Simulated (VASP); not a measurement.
Here is a VASP 6.6.1 calculation.

INCAR

```
SYSTEM = Ta5Si
PREC     = Accurate       ! precision mode
ENCUT    = 500            ! plane-wave cutoff, eV
EDIFF    = 1E-6           ! SCF threshold, eV
ISMEAR   = 0              ! smearing method
SIGMA    = 0.2            ! smearing width, eV
LREAL    = .False.        ! projectors in reciprocal space
LASPH    = .True.         ! aspherical terms in the spheres
NELM     = 120            ! most SCF steps
ALGO     = Normal         ! electronic algorithm
ISIF     = 2              ! what is computed and relaxed
LWAVE    = .False.        ! write WAVECAR
LCHARG   = .True.         ! write CHGCAR
GGA      = PE             ! functional
LELF     = .True.         ! ELF
LVHAR    = .True.       
NBANDS   = 38             ! bands
GGA_COMPAT= .False.
```

KPOINTS

```
Automatic mesh
0
Gamma
  5 5 2
  0 0 0
```

Contents of POSCAR:

```
Ta5Si
1.0
    4.2878609239      0.0000000000      0.0000000000
   -2.1439304619      3.7133964879      0.0000000000
    0.0000000000      0.0000000000      9.6429834070
Ta Si
5 1
Direct
    0.3333333333      0.6666666667      0.7437360101
    0.3333333333      0.6666666667      0.2562639899
    0.3333333333      0.6666666667      0.0000000000
    0.6666666667      0.3333333333      0.0000000000
    0.6666666667      0.3333333333      0.5000000000
    0.3333333333      0.6666666667      0.5000000000
```

Potentials or basis: VASP PAW PBE potentials, release 64 (Ta_pv, Si).

Command:

```bash
$ cat potpaw_PBE.64/Ta_pv/POTCAR potpaw_PBE.64/Si/POTCAR > POTCAR
$ mpirun -np 1 vasp_std > vasp.out
```

Task: What does it give for the band gap on the k mesh?

Result: Zero (an odd number of electrons rules out a gap without spin polarisation).

Task: What does it give for the largest force?

Result: 0.033 eV/Å.

Task: What does it give for the pressure?

Result: 0.2 GPa.

Stress tensor (GPa, compression positive):
```
0.10 0.00 0.00
0.00 0.10 0.00
0.00 0.00 0.31
```

Caveat: spin-orbit coupling is left out, which moves the levels of the heavy elements.

Run time: the PBE single point behind this (6 atoms in its input) took 65 s (wall time) on one MPI rank of Intel Xeon 8481C. The host was shared, so the time is rough.
